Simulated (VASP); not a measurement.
# W (Im-3m) in VASP: a series of runs

W is run at these levels: r2SCAN, r2SCAN0; tasks: relaxation of cell and atoms, single point.

Everything below comes from runs of VASP 6.6.1. Logs are shortened: lines on timing, memory, paths and dates and some standing lists are left out, and cuts for length are marked.

### 1 The cell of the first run

The structure is cubic, space group Im-3m (No. 229). The conventional cell has a = 3.165 Å, b = 3.165 Å, c = 3.165 Å, α = 90.00°, β = 90.00°, γ = 90.00°. W (site symmetry m-3m) has 14 W at 2.74 to 3.16 Å within 3.6 Å.

### 2 Relaxation of cell and atoms, r2SCAN

POSCAR reads:

```
W
1.0
   -1.5823400000      1.5823400000      1.5823400000
    1.5823400000     -1.5823400000      1.5823400000
    1.5823400000      1.5823400000     -1.5823400000
W
1
Direct
    0.0000000000      0.0000000000      0.0000000000
```

INCAR.step1 reads:

```
ALGO = Normal
EDIFF = 1E-4
ENCUT = 600
GGA = PE
ISMEAR = -1
LASPH = T
LCHARG = F
LREAL = F
LWAVE = T
NELM = 80
PREC = Accurate
SIGMA = 0.1
```

INCAR.step2 reads:

```
ALGO = Normal
EDIFF = 1E-6
EDIFFG = -0.01
ENCUT = 600
IBRION = 2
ISIF = 3
ISMEAR = -1
ISTART = 1
LASPH = T
LCHARG = F
LMIXTAU = T
LREAL = F
LWAVE = F
METAGGA = R2SCAN
NELM = 80
NSW = 80
PREC = Accurate
SIGMA = 0.1
```

KPOINTS reads:

```
k-points
0
Gamma
  14 14 14
```

Potentials or basis: VASP PAW PBE potentials, release 64 (W_sv).

Started as:

```
$ cat potpaw_PBE.64/W_sv/POTCAR > POTCAR
$ cp INCAR.step1 INCAR
$ mpirun -np 1 vasp_std > vasp.out
$ cp INCAR.step2 INCAR
$ mpirun -np 1 vasp_std > vasp.out
```

OUTCAR:

```text
EDIFF = 1E-6
   EDIFFG = -0.01
   ENCUT = 600
   IBRION = 2
   ISIF = 3
   ISMEAR = -1
   ISTART = 1
   LASPH = T
   LREAL = F
   METAGGA = R2SCAN
   NELM = 80
   NSW = 80
   PREC = Accurate

 ion  position               nearest neighbor table
   1  0.000  0.000  0.000-

  LATTYP: Found a body centered cubic cell.
 ALAT       =     3.1646800000

  Lattice vectors:

 A1 = (  -1.5823400000,   1.5823400000,   1.5823400000)
 A2 = (   1.5823400000,  -1.5823400000,   1.5823400000)
 A3 = (   1.5823400000,   1.5823400000,  -1.5823400000)

Analysis of symmetry for initial positions (statically):
=====================================================================
 Subroutine PRICEL returns:
 Original cell was already a primitive cell.

 Routine SETGRP: Setting up the symmetry group for a
 body centered cubic supercell.

 Subroutine GETGRP returns: Found 48 space group operations
 (whereof 48 operations were pure point group operations)
 out of a pool of 48 trial point group operations.

The static configuration has the point symmetry O_h .

Analysis of symmetry for dynamics (positions and initial velocities):
=====================================================================
 Subroutine PRICEL returns:
 Original cell was already a primitive cell.

 Routine SETGRP: Setting up the symmetry group for a
 body centered cubic supercell.

 Subroutine GETGRP returns: Found 48 space group operations
 (whereof 48 operations were pure point group operations)
 out of a pool of 48 trial point group operations.

The dynamic configuration has the point symmetry O_h .

 Subroutine INISYM returns: Found 48 space group operations
 (whereof 48 operations are pure point group operations),
 and found     1 'primitive' translations

----------------------------------------------------------------------------------------

                                     Primitive cell

  volume of cell :      15.8475

  direct lattice vectors                    reciprocal lattice vectors
    -1.582340000  1.582340000  1.582340000     0.000000000  0.315987714  0.315987714
     1.582340000 -1.582340000  1.582340000     0.315987714  0.000000000  0.315987714
     1.582340000  1.582340000 -1.582340000     0.315987714  0.315987714  0.000000000

  length of vectors
     2.740693275  2.740693275  2.740693275     0.446874111  0.446874111  0.446874111

  position of ions in fractional coordinates (direct lattice)
     0.000000000  0.000000000  0.000000000

  ion indices of the primitive-cell ions
   primitive index   ion index
                 1           1

----------------------------------------------------------------------------------------

 KPOINTS: k-points

Automatic generation of k-mesh.
 Grid dimensions read from file:
 generate k-points for:   14   14   14

 Generating k-lattice:

  Cartesian coordinates                     Fractional coordinates (reciprocal lattice)
     0.000000000  0.022570551  0.022570551     0.071428571  0.000000000  0.000000000
     0.022570551  0.000000000  0.022570551     0.000000000  0.071428571  0.000000000
     0.022570551  0.022570551  0.000000000     0.000000000  0.000000000  0.071428571

  Length of vectors
     0.031919579  0.031919579  0.031919579

  Shift w.r.t. Gamma in fractional coordinates (k-lattice)
     0.000000000  0.000000000  0.000000000

 Subroutine IBZKPT returns following result:
 ===========================================

 Found    104 irreducible k-points:

 Following reciprocal coordinates:
            Coordinates               Weight
  0.000000  0.000000  0.000000      1.000000
  0.071429  0.000000  0.000000     12.000000
  0.142857  0.000000  0.000000     12.000000
  0.214286  0.000000  0.000000     12.000000
  0.285714  0.000000  0.000000     12.000000
  0.357143  0.000000  0.000000     12.000000
[... 16 lines left out ...]
  0.285714  0.285714  0.000000     24.000000
  0.357143  0.285714  0.000000     24.000000
 [... further k-points ...]
   k-points           NKPTS =    104   k-points in BZ     NKDIM =    104   number of bands    NBANDS=     11
   number of dos      NEDOS =    301   number of ions     NIONS =      1
   total plane-waves  NPLWV =  13824
   dimension x,y,z NGX =    24 NGY =   24 NGZ =   24
   dimension x,y,z NGXF=    48 NGYF=   48 NGZF=   48
   ions per type =               1
   NGX,Y,Z   is equivalent  to a cutoff of  14.56, 14.56, 14.56 a.u.
   NGXF,Y,Z  is equivalent  to a cutoff of  29.12, 29.12, 29.12 a.u.
 SYSTEM =  unknown system
   PREC   = accura    normal or accurate (medium, high low for compatibility)
   ISTART =      1    job   : 0-new  1-cont  2-samecut
   ICHARG =      0    charge: 1-file 2-atom 10-const
   ISPIN  =      1    spin polarized calculation?
   LNONCOLLINEAR =      F non collinear calculations
   LSORBIT =      F    spin-orbit coupling
   LASPH  =      T    aspherical Exc in radial PAW
   ENCUT  =  600.0 eV  44.10 Ry    6.64 a.u.   5.47  5.47  5.47*2*pi/ulx,y,z
   NELM   =     80;   NELMIN=  2; NELMDL=  0     # of ELM steps
   EDIFF  = 0.1E-05   stopping-criterion for ELM
   LREAL  =      F    real-space projection
   EDIFFG = -.1E-01   stopping-criterion for IOM
   NSW    =     80    number of steps for IOM
   IBRION =      2    ionic relax: 0-MD 1-quasi-New 2-CG
   NFREE  =      1    steps in history (QN), initial steepest desc. (CG)
   ISIF   =      3    stress and relaxation
   ISYM   =      2    0-nonsym 1-usesym 2-fastsym
   POTIM  = 0.5000    time-step for ionic-motion
   TEBEG  =    0.0;   TEEND  =   0.0 temperature during run
   PSTRESS=    0.0 pullay stress
   NELECT =      14.0000    total number of electrons
   NUPDOWN=      -1.0000    fix difference up-down
   EMIN   =  10.00;   EMAX   =-10.00  energy-range for DOS
   EFERMI =   0.00;   METHOD = LEGACY
   ISMEAR =    -1;   SIGMA  =   0.10  broadening in eV -4-tet -1-fermi 0-gaus
   EFERMI_NEDOS =   21; number of points for ismear=-14 and -15
   IALGO  =     38    algorithm
   IMIX   =      4    mixing-type and parameters
     AMIX     =   0.40;   BMIX     =  1.00
     AMIX_MAG =   1.60;   BMIX_MAG =  1.00
  volume/ion in A,a.u.               =      15.85       106.94
  Fermi-wavevector in a.u.,A,eV,Ry     =   1.570837  2.968451 33.572756  2.467528
  Thomas-Fermi vector in A             =   2.672510
   LORBIT       =      0    0 simple, 1 ext, 2 COOP (PROOUT), +10 PAW based schemes
   METAGGA = R2SCAN    functional components
   LHFCALC =     F    Hartree Fock is set to
   AEXX    =    0.0000 exact exchange contribution
   IVDW    =     0    specifies the selected vdW correction
   LEPSILON=     F    determine dielectric tensor
   LRPA    =     F    only Hartree local field effects (RPA)
 conjugate gradient relaxation of ions
 non-spin polarized calculation
  energy-cutoff  :      600.00
  volume of cell :       15.85
 maximum number of plane-waves:       546
 NGX is ok and might be reduce to    24

--------------------------------------- Ionic step        1  -------------------------------------------

 number of electron      14.0000002 magnetization

 Free energy of the ion-electron system (eV)
  ---------------------------------------------------
  ext. energy  EPLUGINS =         0.00000000
  ---------------------------------------------------
  free energy    TOTEN  =       -51.35344183 eV

  energy without entropy =      -51.33713959  energy(sigma->0) =      -51.34529071

------------------------ aborting loop because EDIFF is reached ----------------------------------------

  FORCE on cell =-STRESS in cart. coord.  units (eV):
  Direction    XX          YY          ZZ          XY          YZ          ZX
  --------------------------------------------------------------------------------------
  -------------------------------------------------------------------------------------
  Total        0.2725619      0.2725619      0.2725619      0.0000000     -0.0000000      0.0000000
  in kB       27.5560123     27.5560123     27.5560123      0.0000000     -0.0000000      0.0000000
  external PRESSURE =      27.5560123 kB  Pullay stress =       0.0000000 kB
[... 55 lines left out ...]
  energy  without entropy=      -51.3242476092  energy(sigma->0) =      -51.33198982

--------------------------------------- Ionic step        3  -------------------------------------------

 number of electron      14.0000002 magnetization

 Free energy of the ion-electron system (eV)
  ---------------------------------------------------
  ext. energy  EPLUGINS =         0.00000000
  ---------------------------------------------------
  free energy    TOTEN  =       -51.35457925 eV

  energy without entropy =      -51.33850478  energy(sigma->0) =      -51.34654202

 E-fermi :  11.2187     XC(G=0): -14.9083

 val. band max:       11.2097386678   @ k =  -0.1429   0.1429   0.1429
 cond. band min:      11.2501483772   @ k =  -0.4286   0.5000   0.2857
 fundamental gap:      0.0404097094
 Fermi energy:        11.2186763963

 k-point     1 :       0.0000    0.0000    0.0000
  band No.  band energies     occupation
      1     -64.9632      2.00000
      2     -27.8350      2.00000
      3     -27.8350      2.00000
      4     -27.8350      2.00000
      5       1.0876      2.00000
      6       9.8996      2.00000
      7       9.8996      2.00000
      8       9.8996      2.00000
      9      13.7092      0.00000
     10      13.7092      0.00000
     11      26.4124      0.00000
[... 309 lines left out ...]
 k-point    24 :       0.3571    0.2857    0.0000
  band No.  band energies     occupation
      1     -64.7999      2.00000
      2     -28.8609      2.00000
      3     -28.6569      2.00000
      4     -28.0016      2.00000
      5       6.5412      2.00000
      6       8.0225      2.00000
      7       8.7319      2.00000
      8      13.8426      0.00000
      9      14.4497      0.00000
     10      19.9951      0.00000
     11      21.6321      0.00000

 [... further k-points ...]

------------------------ aborting loop because EDIFF is reached ----------------------------------------

  FORCE on cell =-STRESS in cart. coord.  units (eV):
  Direction    XX          YY          ZZ          XY          YZ          ZX
  --------------------------------------------------------------------------------------
  -------------------------------------------------------------------------------------
  Total        0.0027989      0.0027989      0.0027989      0.0000000      0.0000000      0.0000000
  in kB        0.2805722      0.2805722      0.2805722      0.0000000      0.0000000      0.0000000
  external PRESSURE =       0.2805722 kB  Pullay stress =       0.0000000 kB
[... 16 lines left out ...]
  FREE ENERGIE OF THE ION-ELECTRON SYSTEM (eV)
  ---------------------------------------------------
  free  energy   TOTEN  =       -51.3545792500 eV

  energy  without entropy=      -51.3385047827  energy(sigma->0) =      -51.34654202

 reached required accuracy - stopping structural energy minimisation
```

It took 2.1 min on 1 thread of Intel Xeon 8481C, shared host; peak memory 0.17 GiB.

Results:

```yaml
Free_energy: -51.3546 eV
Relaxed_volume: 15.98 Å³/atom
Relaxed_cell: a = 2.748 Å, b = 2.748 Å, c = 2.748 Å, α = 109.47°, β = 109.47°, γ = 109.47°
Space_group_after_relaxing_to_0.1_Å: Im-3m (No. 229)
Energy_gained_by_relaxing: 1.1 meV/atom
Ionic_steps: 3
Pressure_after_relaxing: 0.0 GPa
Band_gap_on_the_k_mesh: zero (bands 7 and 8 overlap by 6.54 eV)
```

The path:
```tsv
step	energy change (eV)	largest force (eV/Å)	pressure (GPa)	volume (Å³)
1	0.0000	0.0000	2.76	15.85
2	0.0137	0.0000	-9.26	16.48
3	-0.0011	0.0000	0.03	15.98
```

Final structure:
```
W
1.0
    -1.58684    1.58684    1.58684
     1.58684   -1.58684    1.58684
     1.58684    1.58684   -1.58684
W
1
Direct
  0.00000 0.00000 0.00000
```

Caveat: the PAW data sets were made with another functional, which shifts forces and pressure a little; spin-orbit coupling is left out, which moves the levels of the heavy elements. Zero-point motion and thermal expansion aren't in these numbers.

### 3 Single point, r2SCAN

This run uses another cell than the first one, of 15.92 Å³/atom.

POSCAR reads:

```
W
1.0
   -1.5848038467      1.5848038467      1.5848038467
    1.5848038467     -1.5848038467      1.5848038467
    1.5848038467      1.5848038467     -1.5848038467
W
1
Direct
    0.0000000000      0.0000000000      0.0000000000
```

INCAR.step1 reads:

```
PREC = Accurate
ENCUT = 520
ISMEAR = -1
SIGMA = 0.1
LREAL = F
LASPH = T
NELM = 80
NBANDS = 13
GGA = PE
ALGO = Normal
EDIFF = 1E-4
LWAVE = T
LCHARG = F
```

INCAR.step2 reads:

```
PREC = Accurate
ENCUT = 520
EDIFF = 1E-6
ISMEAR = -1
SIGMA = 0.1
LREAL = F
LASPH = T
NELM = 80
ALGO = Normal
ISIF = 2
LWAVE = F
LCHARG = F
METAGGA = R2SCAN
LMIXTAU = T
NBANDS = 13
ISTART = 1
```

KPOINTS reads:

```
regular mesh
0
Gamma
  7 7 7
```

Potentials or basis: VASP PAW PBE potentials, release 64 (W_sv).

Started as:

```
$ cat potpaw_PBE.64/W_sv/POTCAR > POTCAR
$ cp INCAR.step1 INCAR
$ mpirun -np 1 vasp_std > vasp.out
$ cp INCAR.step2 INCAR
$ mpirun -np 1 vasp_std > vasp.out
```

Wall time 18 s (1 thread of Intel Xeon Platinum 8259CL at 2.50GHz (Skylake/Cascade Lake), shared host); peak memory 0.13 GiB.

The run converged. Its results:

```
Free energy            : -51.2958 eV
Pressure               : 2.2 GPa
Band gap on the k mesh : zero (bands 7 and 8 overlap by 4.88 eV)
```

Levels at points of the mesh, in eV from the Fermi level:
| k point | band 5 | band 6 | band 7 | band 8 | band 9 | band 10 |
| --- | --- | --- | --- | --- | --- | --- |
| (0.00, 0.00, 0.00) | -10.14 | -1.31 | -1.31 | -1.31 | 2.51 | 2.51 |

Caveat: the k points lie up to 0.40 Å⁻¹ apart, too coarse for converged energies and pressures of a metal; the PAW data sets were made with another functional, which shifts forces and pressure a little; spin-orbit coupling is left out, which moves the levels of the heavy elements.

### 4 Single point, r2SCAN0

This run uses another cell than the first one, of 15.92 Å³/atom.

POSCAR is that of step 3.

INCAR.step1 reads:

```
  PREC = Accurate
  ENCUT = 520
  EDIFF = 1E-5
  ISMEAR = -1
  SIGMA = 0.1
  LREAL = F
  LASPH = T
  NELM = 100
  ALGO = Normal
  ISIF = 2
  LWAVE = T
  LCHARG = F
  NBANDS = 13
  GGA = PE
```

INCAR.step2 reads:

```
  PREC = Accurate
  ENCUT = 520
  EDIFF = 1E-6
  ISMEAR = -1
  SIGMA = 0.1
  LREAL = F
  LASPH = T
  NELM = 100
  ALGO = Normal
  ISIF = 2
  LWAVE = F
  LCHARG = F
  METAGGA = R2SCAN
  LHFCALC = T
  AEXX = 0.25
  LMIXTAU = T
  PRECFOCK = Normal
  NBANDS = 13
  ISTART = 1
```

KPOINTS is that of step 3.

Started as:

```
$ cat potpaw_PBE.64/W_sv/POTCAR > POTCAR
$ cp INCAR.step1 INCAR
$ mpirun -np 1 vasp_std > vasp.out
$ cp INCAR.step2 INCAR
$ mpirun -np 1 vasp_std > vasp.out
```

Wall time 27 min (1 thread of Intel Xeon Platinum 8259CL at 2.50GHz (Skylake/Cascade Lake), shared host); peak memory 0.15 GiB.

The run converged. Its results:

- Free energy: -45.4378 eV
- Pressure: -2.7 GPa
- Band gap on the k mesh: zero (bands 7 and 8 overlap by 6.32 eV)

Levels at points of the mesh, in eV from the Fermi level:
```csv
k point,band 3,band 4,band 5,band 6,band 7,band 8,band 9,band 10,band 11,band 12
"(0.00, 0.00, 0.00)",-41.77,-41.77,-11.83,-2.12,-2.12,-2.12,3.55,3.55,16.17,16.17
```

Caveat: the k points lie up to 0.40 Å⁻¹ apart, too coarse for converged energies and pressures of a metal; the PAW data sets were made with another functional, which shifts forces and pressure a little; spin-orbit coupling is left out, which moves the levels of the heavy elements.

### 5 Summary

| task | level | cell | k mesh | cutoff (eV) | grid for exact exchange (PRECFOCK) | share of exact exchange | gap on the mesh (eV) | pressure (GPa) |
| --- | --- | --- | --- | --- | --- | --- | --- | --- |
| relaxation of cell and atoms | r2SCAN | relaxed from a = 2.741 Å, angles 109.5°, 1 atom | 14 × 14 × 14 | 600 | - | - | none | 0.0 |
| single point | r2SCAN | a = 2.745 Å, angles 109.5°, 1 atom | 7 × 7 × 7 | 520 | - | - | none | 2.2 |
| single point | r2SCAN0 | a = 2.745 Å, angles 109.5°, 1 atom | 7 × 7 × 7 | 520 | Normal | 0.25 | none | -2.7 |

Alike in all rows: potentials or basis VASP PAW PBE potentials, release 64 (W_sv); no spin polarisation; smearing fermi-dirac 0.1 eV.

Caveats: some runs use coarse meshes; the PAW data sets were made with another functional, which shifts forces and pressure a little; spin-orbit coupling is left out, which moves the levels of the heavy elements.

Absolute energies hang on the potentials; compare differences alone.

The gap in the log of VASP goes by the Fermi energy; the results here count the filled bands.